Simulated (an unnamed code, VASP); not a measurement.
## ZnSe7 in VASP and in the unnamed code

Contents of INCAR:

```
ALGO = Normal
EDIFF = 1E-6
EDIFFG = -0.08
ENCUT = 600
GGA = PE
IBRION = 2
ISIF = 3
ISMEAR = 0
LASPH = T
LCHARG = F
LREAL = F
LWAVE = F
NELM = 100
NSW = 36
PREC = Accurate
SIGMA = 0.2
```

Contents of KPOINTS:

```
k-points
0
Gamma
  3 3 3
```

File POSCAR:

```
ZnSe7
1.0
    6.3659708000      0.0000000000      0.0000000000
    0.0000000000      6.3659708000      0.0000000000
    0.0000000000      0.0000000000      6.3659708000
Zn Se
1 7
Direct
    0.5000000000      0.5000000000      0.5000000000
    0.0000000000      0.5000000000      0.5000000000
    0.5000000000      0.0000000000      0.5000000000
    0.5000000000      0.5000000000      0.0000000000
    0.0000000000      0.0000000000      0.0000000000
    0.5000000000      0.0000000000      0.0000000000
    0.0000000000      0.5000000000      0.0000000000
    0.0000000000      0.0000000000      0.5000000000
```

Input for the unnamed code:

```yaml
crystal:
  lattice:
    - [6.3659708, 0.0, 0.0]
    - [0.0, 6.3659708, 0.0]
    - [0.0, 0.0, 6.3659708]
  atoms:
    - { symbol: Zn, position: [0.5, 0.5, 0.5] }
    - { symbol: Se, position: [0.0, 0.5, 0.5] }
    - { symbol: Se, position: [0.5, 0.0, 0.5] }
    - { symbol: Se, position: [0.5, 0.5, 0.0] }
    - { symbol: Se, position: [0.0, 0.0, 0.0] }
    - { symbol: Se, position: [0.5, 0.0, 0.0] }
    - { symbol: Se, position: [0.0, 0.5, 0.0] }
    - { symbol: Se, position: [0.0, 0.0, 0.5] }
basis:
  ecutwfc: 420
kpoints:
  mp_grid: { grid: [3, 3, 3] }
hamiltonian:
  xc: pbe
scf:
  occupations: { method: gaussian, width: 0.2 }
  lower_state_search: "off"
output:
  forces: true
  stress: true
  eigenvalues: true
relax:
  adjacent_minimum: "off"
  f_tol: 0.08
  max_steps: 16
  cell: { stress_tol: 0.8 }
```

Alike in both runs: task relaxation of cell and atoms; functional PBE; k mesh 3 × 3 × 3; occupations gaussian, width 0.2 eV; no spin polarisation.

```csv
,VASP,unnamed code
version,VASP 6.6.1,unnamed code
potentials or method,"VASP PAW PBE potentials, release 64 (Zn, Se), cutoff 600 eV","scalar-relativistic, plane waves, PAW"
valence electrons in the cell,54,124
```

|  | VASP | unnamed code | unnamed code less VASP |
| --- | --- | --- | --- |
| gap on the k mesh at the Fermi level, each at its own relaxed structure (eV) | none | none | - |
| relaxed volume (Å³/atom) | 21.93 | 22.13 | +0.201 |
| relaxed length of the cell vector where the two differ most in proportion (Å) | 5.598 | 5.615 | +0.0171 |

A gap of «none» marks a metal or a gap that the smearing closes. VASP's potentials hold 54 valence electrons a cell and the unnamed code's 124, so a difference there can come from the potentials and not from the codes.

Noted on VASP's run: the volume moved by over 15 %.

Run times:

|  | VASP | unnamed code |
| --- | --- | --- |
| wall time | not given | 36 s |
| run on | 1 core | 1 thread |
| processor | Intel Xeon 6975P-C (Granite Rapids) | Intel Xeon Platinum 8375C (Ice Lake) |
| launch command | `mpirun -np 1 vasp_std > vasp.out` | `dft run input.yaml --threads 1 --pin off --max-ram 2560MiB --backend cpu --events-out ev --progress --plain --runs-dir out` |

Each run was timed once on a shared host, so it is rough. The unnamed code's time covers its whole relaxation, of 6 steps. The unnamed code was a development build.
